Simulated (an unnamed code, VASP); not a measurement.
One calculation of PdPtSe2, two programs

```
Pd Pt Se
1.0
     3.93987    0.00000    0.00000
    -1.96993    3.41202    0.00000
     0.00000    0.00000    5.69868
Pd Pt Se
1 1 2
Direct
  0.66667 0.33333 0.97908
  0.66667 0.33333 0.47856
  0.33333 0.66667 0.24969
  0.00000 0.00000 0.70618
```

Alike in both runs: functional PBE; k mesh 4 × 4 × 3; occupations gaussian, width 0.15 eV; no spin polarisation.

The unnamed code relaxed the structure, and its values are those at the end. VASP's run is a single point on that final structure, the one shown.

```csv
,VASP,unnamed code
version,VASP 6.6.1,unnamed code
potentials or method,"VASP PAW PBE potentials, release 64 (Pd, Pt, Se)","scalar-relativistic, plane waves, PAW"
plane-wave cutoff (eV),500,420
valence electrons in the cell,32,68
```

|  | VASP | unnamed code | unnamed code less VASP |
| --- | --- | --- | --- |
| gap on the k mesh at the Fermi level (eV) | none | none | - |
| pressure (GPa) | -0.4 | -0.3 | +0.04 |
| rms of the force components (eV/Å) | 0.026 | 0.025 | -0.0017 |

A gap of «none» marks a metal or a gap that the smearing closes. The functional is the same, so the differences come from potentials, cutoffs and numerics. VASP's potentials hold 32 valence electrons a cell and the unnamed code's 68, so a difference there can come from the potentials and not from the codes.

The k mesh is coarse, so the values compare programs but aren't converged. Neither program's run includes spin-orbit coupling.

Run times:

- unnamed code: 9.6 s of wall time on 1 thread of an AMD EPYC 9R45 (Zen 5), started by `dft run input.yaml --threads 1 --pin off --max-ram 2560MiB --backend cpu --events-out ev --progress --plain --runs-dir out`.

Each run was timed once on a host shared with other jobs, which can slow it. The unnamed code's time covers its whole relaxation, of 6 steps. The unnamed code was a development build. These times show the scale of the cost.
